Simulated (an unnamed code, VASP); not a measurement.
Two plane-wave programs on Ti

```
Ti
1.0
    -1.66562    1.66562    1.66562
     1.66562   -1.66562    1.66562
     1.66562    1.66562   -1.66562
Ti
1
Direct
  0.00000 0.00000 0.00000
```

Change from the starting cell: strain +0.015 along x and y, +0.015 along z, atoms carried along.

Alike in both runs: task single point; functional PBEsol; k mesh 20 × 20 × 20; occupations gaussian, width 0.15 eV; no spin polarisation.

|  | VASP | unnamed code |
| --- | --- | --- |
| version | VASP 6.6.1 | unnamed code |
| potentials or method | VASP PAW PBE potentials, release 64 (Ti_sv) | scalar-relativistic, plane waves, PAW |
| plane-wave cutoff (eV) | 520 | 420 |
| valence electrons in the cell | 12 | 12 |

VASP gave:

| Property | Result |
| --- | --- |
| gap on the k mesh at the Fermi level (eV) | none |
| pressure (GPa) | -10.5 |

Question: Estimate the unnamed code's values.

Answer: gap on the k mesh at the Fermi level (eV): none; pressure (GPa): -10.3.

VASP's potentials were made for PBE, not for PBEsol. A gap of «none» marks a metal or a gap that the smearing closes.

Cost of the runs:

|  | VASP | unnamed code |
| --- | --- | --- |
| wall time | not given | 0.9 s |
| run on | 1 core | 1 thread |
| processor | Intel Xeon 6975P-C (Granite Rapids) | AMD EPYC 9R45 (Zen 5) |
| launch command | `mpirun -np 1 vasp_std > vasp.out` | `dft run input.yaml --threads 1 --pin off --max-ram 2560MiB --backend cpu --events-out ev --progress --plain --runs-dir out` |

Each time is that of a single run on a host shared with other jobs, which can slow it. A run may also have computed things that aren't shown. The unnamed code was a development build. These times show the scale of the cost.
